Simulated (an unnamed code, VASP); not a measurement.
# Two plane-wave programs on InGa2As3

```
CELL_PARAMETERS angstrom
6.22864 -3.59942 0.00000
6.22864 3.59942 0.00000
0.00000 0.00000 6.83380
ATOMIC_POSITIONS crystal
In 0.32852 0.67148 0.00098
In 0.67148 0.32852 0.50098
Ga 0.00565 0.33293 0.00029
Ga 0.66707 0.99435 0.00029
Ga 0.99435 0.66707 0.50029
Ga 0.33293 0.00565 0.50029
As 0.01782 0.33392 0.36673
As 0.31509 0.68491 0.39147
As 0.66608 0.98218 0.36673
As 0.68491 0.31509 0.89147
As 0.98218 0.66608 0.86673
As 0.33392 0.01782 0.86673
```

Alike in both runs: functional PBE; k mesh 3 × 3 × 4; occupations gaussian, width 0.1 eV; no spin polarisation.

The unnamed code relaxed the structure, and its values are those at the end. VASP's run is a single point on that final structure, the one shown.

|  | VASP | unnamed code |
| --- | --- | --- |
| version | VASP 6.6.1 | unnamed code |
| potentials or method | VASP PAW PBE potentials, release 64 (In_d, Ga_d, As) | scalar-relativistic, plane waves, PAW |
| plane-wave cutoff (eV) | 520 | 420 |
| valence electrons in the cell | 108 | 168 |

```tsv
	VASP	unnamed code	unnamed code less VASP
gap on the k mesh at the Fermi level (eV)	none	none	-
pressure (GPa)	0.1	0.0	-0.12
rms of the force components (eV/Å)	0.004	0.002	-0.0018
```

A gap of «none» marks a metal or a gap that the smearing closes. VASP's potentials hold 108 valence electrons a cell and the unnamed code's 168, so a difference there can come from the potentials and not from the codes.

How long it took:

- unnamed code: 102 s of wall time on 4 threads of an Intel Xeon at 2.5 GHz (Skylake/Cascade Lake), started by `dft run input.yaml --threads 4 --pin off --max-ram 8192MiB --backend cpu --events-out ev --progress --plain --runs-dir out`.

Each run was timed once on a host shared with other jobs, which can slow it. The unnamed code's time covers its whole relaxation, of 5 steps. The unnamed code was a development build. These times show the scale of the cost.
